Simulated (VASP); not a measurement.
# TiO2 (I4_1/amd) in VASP: notebook

Runs on TiO2. Level: PBE+U. Tasks: single point.

Everything below comes from runs of VASP 6.6.1. Logs are shortened: lines on timing, memory, paths and dates and some standing lists are left out, and cuts for length are marked.

## Step 1: The cell of the first run

Symmetry: I4_1/amd, No. 141, tetragonal system. Conventional cell: a = 3.627 Å, b = 3.627 Å, c = 10.038 Å, α = 90.00°, β = 90.00°, γ = 90.00°. Within 2.5 Å of Ti (site symmetry -4m2) lie 6 O at 1.87 to 2.06 Å. Within 2.5 Å of O (site symmetry 2mm) lie 3 Ti at 1.87 to 2.06 Å and 2 O at 2.43 Å.

## Step 2: Single point, PBE+U

Input file INCAR:

```
SYSTEM = TiO2
PREC = Accurate
ENCUT = 600
EDIFF = 1E-6
ISMEAR = 0
SIGMA = 0.05
LREAL = .False.
LASPH = .True.
NELM = 200
ALGO = Normal
ISIF = 2
LWAVE = .False.
LCHARG = .False.
LMAXMIX = 4
LDAU = .True.
LDAUTYPE = 2
LDAUL = 2 -1
LDAUU = 4 0
LDAUJ = 0 0
LDAUPRINT = 1
GGA = PE
NBANDS = 33
GGA_COMPAT = .False.
```

Input file KPOINTS:

```
regular mesh
0
Gamma
  8 8 8
  0 0 0
```

Input file POSCAR:

```
TiO2
1.0
   -1.8134000000      1.8134000000      5.0191500000
    1.8134000000     -1.8134000000      5.0191500000
    1.8134000000      1.8134000000     -5.0191500000
Ti O
2 4
Direct
    0.0000000000      0.0000000000      0.0000000000
    0.7500000000      0.2500000000      0.5000000000
    0.2052682436      0.2052682436      0.0000000000
    0.9552682436      0.4552682436      0.5000000000
    0.5447317564      0.0447317564      0.5000000000
    0.7947317564      0.7947317564      0.0000000000
```

Potentials or basis: VASP PAW PBE potentials, release 64 (Ti_sv, O).

On the command line:

```bash
> cat potpaw_PBE.64/Ti_sv/POTCAR potpaw_PBE.64/O/POTCAR > POTCAR
> mpirun -np 1 vasp_std > vasp.out
```

OUTCAR:

```text
SYSTEM = TiO2
   PREC = Accurate
   ENCUT = 600
   EDIFF = 1E-6
   ISMEAR = 0
   LREAL = .False.
   LASPH = .True.
   NELM = 200
   ISIF = 2
   GGA = PE

 ion  position               nearest neighbor table
   1  0.000  0.000  0.000-   5 1.87   4 1.87   5 1.87   4 1.87   3 2.06   6 2.06
   2  0.750  0.250  0.500-   6 1.87   3 1.87   6 1.87   3 1.87   4 2.06   5 2.06
   3  0.205  0.205  0.000-   2 1.87   2 1.87   1 2.06
   4  0.955  0.455  0.500-   1 1.87   1 1.87   2 2.06
   5  0.545  0.045  0.500-   1 1.87   1 1.87   2 2.06
   6  0.795  0.795  0.000-   2 1.87   2 1.87   1 2.06

  LATTYP: Found a body centered tetragonal cell.
 ALAT       =     3.6268000000
 C/A-ratio  =     2.7678118452

  Lattice vectors:

 A1 = (  -1.8134000000,   1.8134000000,   5.0191500000)
 A2 = (   1.8134000000,  -1.8134000000,   5.0191500000)
 A3 = (   1.8134000000,   1.8134000000,  -5.0191500000)

Analysis of symmetry for initial positions (statically):
=====================================================================
 Subroutine PRICEL returns:
 Original cell was already a primitive cell.

 Routine SETGRP: Setting up the symmetry group for a
 body centered tetragonal supercell.

 Subroutine GETGRP returns: Found 16 space group operations
 (whereof  8 operations were pure point group operations)
 out of a pool of 16 trial point group operations.

The static configuration has the point symmetry D_2d.
 The point group associated with its full space group is D_4h.

Analysis of symmetry for dynamics (positions and initial velocities):
=====================================================================
 Subroutine PRICEL returns:
 Original cell was already a primitive cell.

 Routine SETGRP: Setting up the symmetry group for a
 body centered tetragonal supercell.

 Subroutine GETGRP returns: Found 16 space group operations
 (whereof  8 operations were pure point group operations)
 out of a pool of 16 trial point group operations.

The dynamic configuration has the point symmetry D_2d.
 The point group associated with its full space group is D_4h.

[... 197 lines left out ...]
  0.0000  0.1134  0.0000  0.0000 -0.0000
  0.0000  0.0000  0.2224 -0.0000 -0.0000
 -0.0000  0.0000 -0.0000  0.1134 -0.0000
  0.0000 -0.0000 -0.0000 -0.0000  0.2869

 occupancies and eigenvectors

  o =  0.1134  v =  0.0000  1.0000 -0.0000  0.0000  0.0000  0.0000  0.0000  0.0000  0.0000  0.0000      0.0000  0.0000  0.0000  0.0000  0.0000  0.0000  0.0000  0.0000  0.0000  0.0000
  o =  0.1134  v =  0.0000  0.0000  0.0000  0.0000  0.0000  0.0000  1.0000 -0.0000  0.0000  0.0000      0.0000  0.0000  0.0000  0.0000  0.0000  0.0000  0.0000  0.0000  0.0000  0.0000
  o =  0.1134  v =  0.0000  0.0000  0.0000 -1.0000  0.0000  0.0000  0.0000  0.0000  0.0000  0.0000      0.0000  0.0000  0.0000  0.0000  0.0000  0.0000  0.0000  0.0000  0.0000  0.0000
  o =  0.1134  v =  0.0000  0.0000  0.0000  0.0000  0.0000  0.0000  0.0000  0.0000 -1.0000  0.0000      0.0000  0.0000  0.0000  0.0000  0.0000  0.0000  0.0000  0.0000  0.0000  0.0000
  o =  0.1210  v =  1.0000  0.0000  0.0000  0.0000  0.0000  0.0000  0.0000  0.0000  0.0000  0.0000      0.0000  0.0000  0.0000  0.0000  0.0000  0.0000  0.0000  0.0000  0.0000  0.0000
  o =  0.1210  v =  0.0000  0.0000  0.0000  0.0000  0.0000  1.0000  0.0000  0.0000  0.0000  0.0000      0.0000  0.0000  0.0000  0.0000  0.0000  0.0000  0.0000  0.0000  0.0000  0.0000
  o =  0.2224  v =  0.0000  0.0000  1.0000  0.0000  0.0000  0.0000  0.0000  0.0000  0.0000  0.0000      0.0000  0.0000  0.0000  0.0000  0.0000  0.0000  0.0000  0.0000  0.0000  0.0000
  o =  0.2224  v =  0.0000  0.0000  0.0000  0.0000  0.0000  0.0000  0.0000  1.0000  0.0000  0.0000      0.0000  0.0000  0.0000  0.0000  0.0000  0.0000  0.0000  0.0000  0.0000  0.0000
  o =  0.2869  v =  0.0000  0.0000  0.0000  0.0000  0.0000  0.0000 -0.0000 -0.0000  0.0000  1.0000      0.0000  0.0000  0.0000  0.0000  0.0000  0.0000  0.0000  0.0000  0.0000  0.0000
  o =  0.2869  v =  0.0000 -0.0000 -0.0000  0.0000  1.0000  0.0000  0.0000  0.0000  0.0000  0.0000      0.0000  0.0000  0.0000  0.0000  0.0000  0.0000  0.0000  0.0000  0.0000  0.0000

 number of electron      48.0000003 magnetization

 Free energy of the ion-electron system (eV)
  ---------------------------------------------------
  ext. energy  EPLUGINS =         0.00000000
  ---------------------------------------------------
  free energy    TOTEN  =       -47.80414265 eV

  energy without entropy =      -47.80414265  energy(sigma->0) =      -47.80414265

 E-fermi :   4.2769     XC(G=0): -10.9042

 val. band max:        3.9765901640   @ k =  -0.3750   0.3750   0.0000
 cond. band min:       6.9623533775   @ k =   0.0000   0.0000   0.0000
 fundamental gap:      2.9857632135
 Fermi energy:         4.2769208948

 k-point     1 :       0.0000    0.0000    0.0000
  band No.  band energies     occupation
      1     -53.1505      2.00000
      2     -53.1024      2.00000
      3     -29.5765      2.00000
      4     -29.3538      2.00000
      5     -29.3538      2.00000
      6     -29.3026      2.00000
[... 853 lines left out ...]
     32      10.5459      0.00000
     33      11.6007      0.00000

 [... further k-points ...]

------------------------ aborting loop because EDIFF is reached ----------------------------------------

  FORCE on cell =-STRESS in cart. coord.  units (eV):
  Direction    XX          YY          ZZ          XY          YZ          ZX
  --------------------------------------------------------------------------------------
  -------------------------------------------------------------------------------------
  Total       13.4404421     13.4404421      3.5346987      0.0000000     -0.0000000      0.0000000
  in kB      326.1720536    326.1720536     85.7799109      0.0000000     -0.0000000      0.0000000
  external PRESSURE =     246.0413393 kB  Pullay stress =       0.0000000 kB

 VOLUME and BASIS-vectors are now :
 -----------------------------------------------------------------------------
  energy-cutoff  :      600.00
  volume of cell :       66.02
      direct lattice vectors                 reciprocal lattice vectors
    -1.813400000  1.813400000  5.019150000     0.000000000  0.275725157  0.099618461
     1.813400000 -1.813400000  5.019150000     0.275725157  0.000000000  0.099618461
     1.813400000  1.813400000 -5.019150000     0.275725157  0.275725157  0.000000000

 POSITION                                       TOTAL-FORCE (eV/Angst)
 -----------------------------------------------------------------------------------
      0.00000      0.00000      0.00000         0.000000      0.000000     -0.000000
     -0.00000      1.81340      2.50957         0.000000      0.000000     -0.000000
      0.00000      0.00000      2.06054         0.000000      0.000000     -0.578359
      0.00000      1.81340      4.57012        -0.000000     -0.000000     -0.578359
      0.00000      1.81340      0.44903         0.000000      0.000000      0.578359
      0.00000      0.00000      7.97776        -0.000000     -0.000000      0.578359
 -----------------------------------------------------------------------------------
    total drift:                                0.000000      0.000000     -0.000000

  FREE ENERGIE OF THE ION-ELECTRON SYSTEM (eV)
  ---------------------------------------------------
  free  energy   TOTEN  =       -47.8041426542 eV

  energy  without entropy=      -47.8041426542  energy(sigma->0) =      -47.80414265
```

stdout:

```text
POSCAR found type information on POSCAR TiO
 POSCAR found :  2 types and       6 ions
 scaLAPACK will be used
 LDA part: xc-table for (Slater+PW92), standard interpolation
 POSCAR, INCAR and KPOINTS ok, starting setup
 FFT: planning ... GRIDC
 FFT: planning ... GRID_SOFT
 FFT: planning ... GRID
 WAVECAR not read
 entering main loop
```

Wall time 5.8 min (1 thread of Oxide Virtual Turin-like, shared host); peak memory 0.35 GiB.

What came out:

```yaml
Free_energy: -47.8041 eV
Pressure: 24.6 GPa
Largest_force: 0.578 eV/Å
Band_gap_on_the_k_mesh: 2.99 eV (least direct gap 3.37 eV)
```

Forces on the atoms (eV/Å):
```
Ti   0.000  0.000  0.000
Ti   0.000  0.000  0.000
O    0.000  0.000 -0.578
O    0.000  0.000 -0.578
O    0.000  0.000  0.578
O    0.000  0.000  0.578
```

Stress tensor (GPa, compression positive):
```
32.62  0.00  0.00
 0.00 32.62  0.00
 0.00  0.00  8.58
```

Levels at points of the mesh, in eV from the valence-band top:
| k point | band 22 | band 23 | band 24 | band 25 | band 26 | band 27 |
| --- | --- | --- | --- | --- | --- | --- |
| (0.00, 0.00, 0.00) | -1.00 | -0.48 | -0.48 | 2.99 | 3.57 | 5.02 |
| (0.50, 0.00, 0.00) | -1.00 | -0.97 | -0.82 | 4.18 | 4.23 | 4.31 |
| (0.50, 0.50, 0.00) | -2.18 | -0.06 | -0.06 | 3.89 | 3.89 | 4.44 |
| (0.50, 0.50, 0.50) | -1.37 | -0.18 | -0.18 | 3.27 | 3.27 | 4.80 |

Eigenvalues of the final occupation matrices:
| site | spin | trace | eigenvalues |
| --- | --- | --- | --- |
| site 1 d | 1 | 0.86 | 0.11 0.11 0.12 0.22 0.29 |
| site 1 d | 2 | 0.86 | 0.11 0.11 0.12 0.22 0.29 |
| site 2 d | 1 | 0.86 | 0.11 0.11 0.12 0.22 0.29 |
| site 2 d | 2 | 0.86 | 0.11 0.11 0.12 0.22 0.29 |

Caveat: the stress differs along the axes, from 9 to 33 GPa. A k mesh can miss the band edges.

## Step 3: Single point, PBE+U

This run uses another cell than the first one, of 11.10 Å³/atom.

Input file INCAR:

```
  ALGO = Normal
  EDIFF = 1E-6
  ENCUT = 600
  GGA = PE
  GGA_COMPAT = False
  ISIF = 2
  ISMEAR = 0
  LASPH = True
  LCHARG = False
  LDAU = True
  LDAUJ = 0 0
  LDAUL = 2 -1
  LDAUPRINT = 1
  LDAUTYPE = 2
  LDAUU = 4 0
  LMAXMIX = 4
  LREAL = False
  LWAVE = False
  NBANDS = 33
  NELM = 200
  PREC = Accurate
  SIGMA = 0.05
```

Input file KPOINTS:

```
k-points
0
Gamma
  8 8 8
```

Edit POSCAR of step 2 so:

```diff
@@ -2,5 +2,5 @@
 1.0
-   -1.8134000000      1.8134000000      5.0191500000
-    1.8134000000     -1.8134000000      5.0191500000
-    1.8134000000      1.8134000000     -5.0191500000
+   -1.8452000000      1.8452000000      4.8887928505
+    1.8452000000     -1.8452000000      4.8887928505
+    1.8452000000      1.8452000000     -4.8887928505
 Ti O
```

Potentials or basis: VASP PAW PBE potentials, release 64 (Ti_sv, O).

On the command line:

```bash
> cat potpaw_PBE.64/Ti_sv/POTCAR potpaw_PBE.64/O/POTCAR > POTCAR
> mpirun -np 1 vasp_std > vasp.out
```

Wall time 6.1 min (1 thread of Oxide Virtual Turin-like, shared host); peak memory 0.36 GiB.

Results (log left out):

* Free energy: -48.0975 eV
* Pressure: 20.8 GPa
* Largest force: 0.020 eV/Å
* Band gap on the k mesh: 2.91 eV (least direct gap 3.22 eV)

Forces in eV/Å, atoms in the order of the input:
```
Ti   0.000  0.000  0.000
Ti   0.000  0.000  0.000
O    0.000  0.000  0.020
O    0.000  0.000  0.020
O    0.000  0.000 -0.020
O    0.000  0.000 -0.020
```

Stress tensor (GPa, compression positive):
```
24.52  0.00  0.00
 0.00 24.52  0.00
 0.00  0.00 13.48
```

Levels at points of the mesh, in eV from the valence-band top:
| k point | band 20 | band 21 | band 22 | band 23 | band 24 | band 25 | band 26 | band 27 | band 28 | band 29 |
| --- | --- | --- | --- | --- | --- | --- | --- | --- | --- | --- |
| (0.00, 0.00, 0.00) | -0.89 | -0.82 | -0.82 | -0.43 | -0.43 | 2.91 | 3.59 | 4.87 | 4.87 | 4.88 |
| (0.50, 0.00, 0.00) | -1.94 | -1.90 | -0.93 | -0.86 | -0.73 | 4.08 | 4.18 | 4.32 | 4.38 | 5.06 |
| (0.50, 0.50, 0.00) | -2.58 | -2.07 | -2.07 | -0.04 | -0.04 | 3.95 | 3.95 | 4.45 | 4.45 | 5.76 |
| (0.50, 0.50, 0.50) | -1.45 | -1.27 | -1.27 | -0.09 | -0.09 | 3.24 | 3.24 | 4.65 | 4.65 | 5.10 |

Eigenvalues of the final occupation matrices:
```
    site  spin  trace               eigenvalues
site 1 d     1   0.84  0.11 0.11 0.11 0.24 0.27
site 1 d     2   0.84  0.11 0.11 0.11 0.24 0.27
site 2 d     1   0.84  0.11 0.11 0.11 0.24 0.27
site 2 d     2   0.84  0.11 0.11 0.11 0.24 0.27
```

Caveat: the stress differs along the axes, from 13 to 25 GPa. A k mesh can miss the band edges.
